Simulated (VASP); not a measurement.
Here is a VASP 6.6.1 calculation.

Contents of INCAR:

```
SYSTEM = Ni
ALGO = Normal
EDIFF = 1E-6
ENCUT = 520
GGA = PE
ISIF = 2
ISMEAR = 0
LASPH = .TRUE.
LCHARG = .TRUE.
LELF = .TRUE.
LREAL = .FALSE.
LVHAR = .TRUE.
LWAVE = .FALSE.
NBANDS = 11
NELM = 80
PREC = Accurate
SIGMA = 0.1
```

File KPOINTS:

```
k-points
0
G
  26 26 26
  0 0 0
```

The input POSCAR:

```
Ni
1.0
    0.0000000000      1.7558170845      1.7558170845
    1.7558170845      0.0000000000      1.7558170845
    1.7558170845      1.7558170845      0.0000000000
Ni
1
Direct
    0.0000000000      0.0000000000      0.0000000000
```

Potentials or basis: VASP PAW PBE potentials, release 64 (Ni).

Launch:

```bash
$ cat potpaw_PBE.64/Ni/POTCAR > POTCAR
$ mpirun -np 1 vasp_std > vasp.out
```

Estimate the band gap on the k mesh.

zero (band 5 reaches 9.43 eV, above the bottom of band 6 at 8.46 eV).

What does it give for the pressure?

0.0 GPa.

Caveat: the run has no spin polarisation. Spin polarisation is off, so any magnetic state and its effect on volume and gap are missing.

Time and hardware: the PBE single point behind this took 27 s on one MPI rank of Intel Xeon 6975P-C (Granite Rapids). The host was shared with other jobs, which can slow a run.
